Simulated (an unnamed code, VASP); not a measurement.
# One calculation of Te2Mo, two programs

```
Te Mo
1.0
     6.45415    0.00000    0.00000
     0.00000    3.53704    0.00000
    -0.96536    0.00000   14.09882
Te Mo
8 4
Direct
  0.94370 0.75000 0.60450
  0.05630 0.25000 0.39550
  0.90300 0.25000 0.85140
  0.09700 0.75000 0.14860
  0.41120 0.75000 0.89550
  0.58880 0.25000 0.10450
  0.44320 0.25000 0.64840
  0.55680 0.75000 0.35160
  0.81670 0.75000 0.99260
  0.18330 0.25000 0.00740
  0.68190 0.25000 0.49340
  0.31810 0.75000 0.50660
```

Alike in both runs: task single point; functional PBE; dispersion D3(BJ); k mesh 4 × 8 × 2; occupations fermi-dirac, width 0.05 eV; no spin polarisation.

|  | VASP | unnamed code |
| --- | --- | --- |
| version | VASP 6.6.1 | unnamed code |
| potentials or method | VASP PAW PBE potentials, release 64 (Te, Mo_sv) | unnamed-code PAW |
| plane-wave cutoff (eV) | 520 | 420 |
| valence electrons in the cell | 104 | 184 |

|  | VASP | unnamed code | unnamed code less VASP |
| --- | --- | --- | --- |
| gap on the k mesh at the Fermi level (eV) | none | none | - |
| pressure (GPa) | -5.8 | -5.8 | +0.03 |
| traceless stress, the component that is largest in VASP (GPa) | -0.20 | -0.20 | +0.001 |
| rms of the force components (eV/Å) | 0.279 | 0.284 | +0.0044 |

Atom by atom the forces differ by 0.005 eV/Å (rms over components). A gap of «none» marks a metal or a gap that the smearing closes. VASP's potentials hold 104 valence electrons a cell and the unnamed code's 184, so a difference there can come from the potentials and not from the codes.

Neither program's run includes spin-orbit coupling.

Time and hardware:

|  | VASP | unnamed code |
| --- | --- | --- |
| wall time | not given | 49 s |
| run on | 1 core | 2 threads |
| processor | Intel Xeon 6975P-C (Granite Rapids) | Arm Neoverse V1 |
| launch command | `mpirun -np 1 vasp_std > vasp.out` | `dft run input.yaml --threads 2 --pin off --max-ram 5120MiB --backend cpu --events-out ev --progress --plain --runs-dir out` |

Each time is that of a single run on a shared host, so it is rough. A run may also have computed things that aren't shown. The unnamed code was a development build.
